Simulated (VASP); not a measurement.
Set up this calculation in VASP 6.6.1, as the native input.

| Quantity | Value |
| --- | --- |
| Task | single point |
| Functional | PBE |
| Potentials or basis | VASP PAW PBE potentials, release 64 (Ga_d, Sb) |
| Cutoff | 400 eV |
| k mesh | 12 × 12 × 12 |
| Occupations | gaussian, width 0.1 eV |
| Spin | no spin polarisation |
| Dipole correction | no |
| k mesh for the DOS | 18 × 18 × 18 |
| Occupations for the DOS | tetrahedron |
| Further INCAR settings | ALGO = Normal; EDIFF = 1e-06 |

The system is GaSb.

```xyz
2
Lattice="0.0000 3.1072 3.1072 3.1072 0.0000 3.1072 3.1072 3.1072 0.0000" Properties=species:S:1:pos:R:3 pbc="T T T"
Ga    0.0000    0.0000    0.0000
Sb    1.5536    1.5536    1.5536
```

One way to write it, as run:

POSCAR

```
GaSb
1.0
    0.0000000000      3.1071656521      3.1071656521
    3.1071656521      0.0000000000      3.1071656521
    3.1071656521      3.1071656521      0.0000000000
Ga Sb
1 1
Direct
    0.0000000000      0.0000000000      0.0000000000
    0.2500000000      0.2500000000      0.2500000000
```

INCAR.step1

```
SYSTEM = GaSb
ALGO = Normal
EDIFF = 1E-6
ENCUT = 400
GGA = PE
GGA_COMPAT = .False.
ISIF = 2
ISMEAR = 0
LASPH = .True.
LCHARG = .True.
LORBIT = 11
LREAL = .False.
LWAVE = .False.
NBANDS = 16
NEDOS = 2001
NELM = 120
PREC = Accurate
SIGMA = 0.1
```

KPOINTS.step1

```
k-points
0
Gamma
  12 12 12
  0 0 0
```

INCAR.step2

```
SYSTEM = GaSb
ALGO = Normal
EDIFF = 1E-6
ENCUT = 400
GGA = PE
GGA_COMPAT = .False.
ICHARG = 11
ISIF = 2
ISMEAR = -5
LASPH = .True.
LCHARG = .False.
LORBIT = 10
LREAL = .False.
LWAVE = .False.
NEDOS = 2001
NELM = 120
PREC = Accurate
SIGMA = 0.1
```

KPOINTS.step2

```
k-points
0
Gamma
  18 18 18
  0 0 0
```

Potentials or basis: VASP PAW PBE potentials, release 64 (Ga_d, Sb).

Run with:

```sh
$ cat potpaw_PBE.64/Ga_d/POTCAR potpaw_PBE.64/Sb/POTCAR > POTCAR
$ cp INCAR.step1 INCAR
$ cp KPOINTS.step1 KPOINTS
$ mpirun -np 1 vasp_std > vasp.out
$ cp INCAR.step2 INCAR
$ cp KPOINTS.step2 KPOINTS
$ mpirun -np 1 vasp_std > vasp.out
```

Results of the run:

| Quantity | Value |
| --- | --- |
| Valence electrons inside the program's atomic spheres | Ga 11.59; Sb 2.47 |

Run time: 84 s on 1 thread of Intel(R) Xeon(R) Processor (Emerald Rapids), with other jobs on the host, peak memory 0.25 GiB.
